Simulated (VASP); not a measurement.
A run of VASP 6.6.1 is set up as follows.

The input POSCAR:

```
Ti
1.0
    2.9500000000      0.0000000000      0.0000000000
   -1.4750000000      2.5547749412      0.0000000000
    0.0000000000      0.0000000000      4.6800000000
Ti
2
Direct
    0.6666666667      0.3333333333      0.7500000000
    0.3333333333      0.6666666667      0.2500000000
```

Contents of INCAR.step1:

```
SYSTEM = Ti
PREC = Accurate
ENCUT = 520
EDIFF = 1E-5
ISMEAR = -1
SIGMA = 0.05
LREAL = .FALSE.
LASPH = .TRUE.
NELM = 60
ALGO = Normal
ISIF = 2
LWAVE = .TRUE.
LCHARG = .FALSE.
GGA = PE
NBANDS = 19
```

INCAR.step2

```
SYSTEM = Ti
PREC = Accurate
ENCUT = 520
EDIFF = 1E-6
ISMEAR = -1
SIGMA = 0.05
LREAL = .FALSE.
LASPH = .TRUE.
NELM = 60
ALGO = Normal
ISIF = 2
LWAVE = .FALSE.
LCHARG = .FALSE.
GGA = PS
LHFCALC = .TRUE.
AEXX = 0.25
PRECFOCK = Normal
ISTART = 1
NBANDS = 19
```

Contents of KPOINTS:

```
regular mesh
0
G
  6 6 3
  0 0 0
```

Potentials or basis: VASP PAW PBE potentials, release 64 (Ti_sv).

Launch:

```bash
$ cat potpaw_PBE.64/Ti_sv/POTCAR > POTCAR
$ cp INCAR.step1 INCAR
$ mpirun -np 1 vasp_std > vasp.out
$ cp INCAR.step2 INCAR
$ mpirun -np 1 vasp_std > vasp.out
```

Question: Estimate the pressure.

Answer: -6.9 GPa.

Question: What does it give for the band gap on the k mesh?

Answer: Zero (bands 12 and 13 overlap by 1.87 eV).

Stress tensor (GPa, compression positive):
```
-6.07  0.00  0.00
 0.00 -6.07  0.00
 0.00  0.00 -8.49
```

Caveat: the k points lie up to 0.45 Å⁻¹ apart, too coarse for converged energies and pressures of a metal; the PAW data sets were made with another functional, which shifts forces and pressure a little.

Cost: the VASP run behind this (2 atoms in its input) needed 45 min of wall time on one MPI rank of Intel Xeon Platinum 8259CL (Skylake/Cascade Lake). The host was shared, so the time is rough.
